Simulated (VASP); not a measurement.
# Si3N4: single point with PBE

Crystal: Si3N4.

```
CELL_PARAMETERS angstrom
0.00000 4.00812 4.00812
4.00812 0.00000 4.00812
4.00812 4.00812 0.00000
ATOMIC_POSITIONS crystal
Si 0.12500 0.12500 0.62500
Si 0.12500 0.62500 0.12500
Si 0.62500 0.12500 0.12500
Si 0.12500 0.12500 0.12500
Si 0.75000 0.75000 0.75000
Si 0.50000 0.50000 0.50000
N 0.36696 0.36696 0.36696
N 0.35089 0.88304 0.88304
N 0.88304 0.88304 0.35089
N 0.88304 0.35089 0.88304
N 0.36696 0.36696 0.89911
N 0.36696 0.89911 0.36696
N 0.88304 0.88304 0.88304
N 0.89911 0.36696 0.36696
```

```json
{
 "Program": "VASP 6.6.1",
 "Task": "single point",
 "Functional": "PBE",
 "Potentials or basis": "VASP PAW PBE potentials, release 64 (Si, N)",
 "Cutoff": "600 eV",
 "k mesh": "8 × 8 × 8",
 "Occupations": "gaussian, width 0.02 eV",
 "Spin": "no spin polarisation",
 "Dipole correction": "no",
 "Further INCAR settings": "ALGO = Normal; EDIFF = 1e-06; NBANDS = 45"
}
```

```yaml
Pressure: -21.3 GPa
Largest_force: 0.004 eV/Å
Band_gap_on_the_k_mesh: 3.01 eV (least direct gap 3.07 eV)
```

Forces on the atoms (eV/Å):
```
Si   0.000  0.000  0.000
Si   0.000  0.000  0.000
Si   0.000  0.000  0.000
Si   0.000  0.000  0.000
Si   0.000  0.000  0.000
Si   0.000  0.000  0.000
N    0.002  0.002  0.002
N   -0.002  0.002  0.002
N    0.002  0.002 -0.002
N    0.002 -0.002  0.002
N   -0.002 -0.002  0.002
N   -0.002  0.002 -0.002
N   -0.002 -0.002 -0.002
N    0.002 -0.002 -0.002
```

Levels at points of the mesh, in eV from the valence-band top:
```
           k point  band 30  band 31  band 32  band 33  band 34  band 35
(0.00, 0.00, 0.00)    -0.06    -0.06    -0.06     3.01     3.01     3.01
(0.50, 0.00, 0.00)    -0.45    -0.26    -0.26     4.50     5.46     5.48
(0.50, 0.50, 0.00)    -0.99    -0.32    -0.32     6.10     6.10     6.49
```

It took 6.8 min on 1 thread of Oxide Virtual Turin-like Processor (shared host), peak memory 0.35 GiB.

Caveat: the cell stands under tension. A k mesh can miss the band edges.
